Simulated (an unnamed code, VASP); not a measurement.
# Fe3CoGe4 in VASP and in the unnamed code

Contents of INCAR:

```
PREC = Accurate ; ENCUT = 600
EDIFF = 1E-7 ; ISMEAR = 0
SIGMA = 0.1 ; LREAL = F
LASPH = T ; NELM = 200
ALGO = Normal ; ISIF = 3
LWAVE = F ; LCHARG = F
ISPIN = 2 ; MAGMOM = 4 4 4 3 0 0 0 0
LORBIT = 11 ; LMAXMIX = 4
GGA = PE ; IBRION = 2
NSW = 90 ; EDIFFG = -0.04
GGA_COMPAT = F ; NELMIN = 4
```

The input KPOINTS:

```
regular mesh
0
Gamma
  4 4 4
```

File POSCAR:

```
Fe3CoGe4
1.0
    3.5030929300      2.0225116400      2.8602634000
   -3.5030929300      2.0225116400      2.8602634000
    0.0000000000     -4.0450232900      2.8602634000
Fe Co Ge
3 1 4
Direct
    0.1350000000      0.8650000000      0.6350000000
    0.8650000000      0.6350000000      0.1350000000
    0.6350000000      0.1350000000      0.8650000000
    0.3650000000      0.3650000000      0.3650000000
    0.8420000000      0.1580000000      0.3420000000
    0.1580000000      0.3420000000      0.8420000000
    0.6580000000      0.6580000000      0.6580000000
    0.3420000000      0.8420000000      0.1580000000
```

Input for the unnamed code:

```yaml
crystal:
  lattice:
    - [3.50309293, 2.02251164, 2.8602634]
    - [-3.50309293, 2.02251164, 2.8602634]
    - [0.0, -4.04502329, 2.8602634]
  atoms:
    - { symbol: Fe, position: [0.135, 0.865, 0.635], spin: 4.0 }
    - { symbol: Fe, position: [0.865, 0.635, 0.135], spin: 4.0 }
    - { symbol: Fe, position: [0.635, 0.135, 0.865], spin: 4.0 }
    - { symbol: Co, position: [0.365, 0.365, 0.365], spin: 3.0 }
    - { symbol: Ge, position: [0.842, 0.158, 0.342] }
    - { symbol: Ge, position: [0.158, 0.342, 0.842] }
    - { symbol: Ge, position: [0.658, 0.658, 0.658] }
    - { symbol: Ge, position: [0.342, 0.842, 0.158] }
basis:
  ecutwfc: 420
kpoints:
  mp_grid: { grid: [4, 4, 4] }
hamiltonian:
  xc: pbe
scf:
  occupations: { method: gaussian, width: 0.1 }
  lower_state_search: "off"
output:
  forces: true
  stress: true
  eigenvalues: true
  populations: true
magnetization:
  spin_polarized: true
relax:
  adjacent_minimum: "off"
  f_tol: 0.04
  max_steps: 70
  cell: { stress_tol: 0.4 }
```

Alike in both runs: task relaxation of cell and atoms; functional PBE; k mesh 4 × 4 × 4; occupations gaussian, width 0.1 eV; collinear spin.

```csv
,VASP,unnamed code
version,VASP 6.6.1,unnamed code
potentials or method,"VASP PAW PBE potentials, release 64 (Fe, Co, Ge_d), cutoff 600 eV","scalar-relativistic, plane waves, PAW"
valence electrons in the cell,89,121
```

The unnamed code gave:

```
gap on the k mesh at the Fermi level, each at its own relaxed structure (eV) : none
net moment per atom (μB)                                                     : 0.40
size of the moment on the site where the two differ most (μB)                : 0.04
relaxed volume (Å³/atom)                                                     : 12.64
relaxed length of the cell vector where the two differ most in proportion (Å)              : 4.659
```

Q: What did VASP give for the same quantities?

A: gap on the k mesh at the Fermi level, each at its own relaxed structure (eV): none; net moment per atom (μB): 0.40; size of the moment on the site where the two differ most (μB): 0.07; relaxed volume (Å³/atom): 12.62; relaxed length of the cell vector where the two differ most in proportion (Å): 4.656.

Site moments also hang on the region over which each program counts them. A gap of «none» marks a metal or a gap that the smearing closes. VASP's potentials hold 89 valence electrons a cell and the unnamed code's 121, so a difference there can come from the potentials and not from the codes.

Noted on VASP's run: the volume moved by over 15 %.

Run times:

- unnamed code: 104 s of wall time on 4 threads of an Intel Xeon at 2.7 GHz, started by `dft run input.yaml --threads 4 --pin off --max-ram 8192MiB --backend cpu --events-out ev --progress --plain --runs-dir out`.

Each time is that of a single run on a host shared with other jobs, which can slow it. The unnamed code's time covers its whole relaxation, of 6 steps. The unnamed code was a development build. These times show the scale of the cost.
